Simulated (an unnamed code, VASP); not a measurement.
**MgO in VASP and in the unnamed code**

The input POSCAR:

```
MgO
1.0
    0.0000000000      2.1021680189      2.1021680189
    2.1021680189      0.0000000000      2.1021680189
    2.1021680189      2.1021680189      0.0000000000
Mg O
1 1
Direct
    0.0000000000      0.0000000000      0.0000000000
    0.5000000000      0.5000000000      0.5000000000
```

File INCAR.step1:

```
  PREC = Accurate
  ENCUT = 920
  ISMEAR = 0
  SIGMA = 0.01
  LREAL = False
  LASPH = True
  NELM = 120
  NBANDS = 15
  GGA = PE
  ALGO = Normal
  EDIFF = 1E-5
  LWAVE = True
  LCHARG = False
  GGA_COMPAT = False
```

Contents of INCAR.step2:

```
  PREC = Accurate
  ENCUT = 920
  EDIFF = 1E-6
  ISMEAR = 0
  SIGMA = 0.01
  LREAL = False
  LASPH = True
  NELM = 120
  ALGO = Normal
  ISIF = 2
  LWAVE = False
  LCHARG = False
  METAGGA = R2SCAN
  LMIXTAU = True
  NBANDS = 15
  ISTART = 1
  GGA_COMPAT = False
```

Contents of KPOINTS:

```
regular mesh
0
Gamma
  10 10 10
```

Input for the unnamed code:

```yaml
crystal:
  lattice:
    - [0.0, 2.1021680189, 2.1021680189]
    - [2.1021680189, 0.0, 2.1021680189]
    - [2.1021680189, 2.1021680189, 0.0]
  atoms:
    - { symbol: Mg, position: [0.0, 0.0, 0.0] }
    - { symbol: O, position: [0.5, 0.5, 0.5] }
kpoints:
  mp_grid: { grid: [10, 10, 10] }
  band_path:
    path:
      - [0.0, 0.0, 0.0]
      - [0.5, 0.0, 0.5]
      - [0.625, 0.25, 0.625]
      - [0.375, 0.375, 0.75]
      - [0.5, 0.5, 0.5]
      - [0.5, 0.25, 0.75]
    npoints: 1
hamiltonian:
  xc: r2scan
scf:
  occupations: { method: fixed }
  n_extra_bands: 4
output:
  forces: true
  stress: true
  eigenvalues: true
```

Alike in both runs: task single point; functional r2SCAN; k mesh 10 × 10 × 10; no spin polarisation.

|  | VASP | unnamed code |
| --- | --- | --- |
| version | VASP 6.6.1 | unnamed code |
| potentials or method | VASP PAW PBE potentials, release 64 (Mg_sv, O) | plane waves, PAW |
| plane-wave cutoff (eV) | 920 | 500 |
| occupations | gaussian, width 0.01 eV | fixed |
| valence electrons in the cell | 16 | 16 |

```tsv
	VASP	unnamed code	unnamed code less VASP
gap on the k mesh at the Fermi level (eV)	5.70	5.68	-0.016
pressure (GPa)	0.5	0.0	-0.49
```

VASP's potentials were made for PBE, not for r2SCAN.

Cost of the runs:

|  | VASP | unnamed code |
| --- | --- | --- |
| wall time | not given | 1.3 s |
| run on | 1 core | 1 thread |
| processor | AMD EPYC 7R43 (Zen 3) | not recorded |
| launch command | `mpirun -np 1 vasp_std > vasp.out` | `dft run input.yaml --threads 1 --pin off --max-ram 2304MiB --backend cpu --events-out ev --progress --plain --runs-dir out` |

Each run was timed once on a host shared with other jobs, which can slow it. A time includes anything else that the run computed. The unnamed code was a development build.
